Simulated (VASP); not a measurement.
Ir: single point with LDA

Crystal: Ir.

```
Ir
1.0
     2.57900    0.00000    0.00000
    -1.28950    2.23348    0.00000
     0.00000    0.00000    4.31310
Ir
2
Direct
  0.66667 0.33333 0.75000
  0.33333 0.66667 0.25000
```

This isn't the form of Ir at room conditions, which is fcc.

```
Program             : VASP 6.6.1
Task                : single point
Functional          : LDA
Potentials or basis : VASP PAW LDA potentials, release 64 (Ir)
Cutoff              : 520 eV
k mesh              : 18 × 18 × 10
Occupations         : gaussian, width 0.15 eV
Spin                : no spin polarisation
```

```
Pressure               : 64.4 GPa
Band gap on the k mesh : zero (bands 9 and 10 overlap by 4.38 eV)
```

Stress tensor (GPa, compression positive):
```
70.86  0.00  0.00
 0.00 70.86  0.00
 0.00  0.00 51.60
```

Levels at points of the mesh, in eV from the Fermi level:
```csv
k point,band 5,band 6,band 7,band 8,band 9,band 10,band 11,band 12,band 13,band 14
"(0.00, 0.00, 0.00)",-4.70,-3.96,-3.96,-2.57,-2.57,-1.40,0.40,0.40,8.01,14.17
"(0.50, 0.00, 0.00)",-4.53,-3.89,-3.80,1.14,1.23,1.68,3.68,5.35,9.27,11.09
"(0.00, 0.00, 0.50)",-4.76,-4.76,-4.76,-4.76,-0.50,-0.50,-0.50,-0.50,13.63,13.63
"(0.50, 0.00, 0.50)",-2.46,-2.46,-1.17,-1.17,1.49,1.49,2.38,2.38,9.19,9.19
```

Run time: 44 s on 1 thread of Intel(R) Xeon(R) Processor (Emerald Rapids), on a shared host, peak memory 0.19 GiB.

Caveat: the stress differs along the axes, from 52 to 71 GPa; spin-orbit coupling is left out, which moves the levels of the heavy elements.
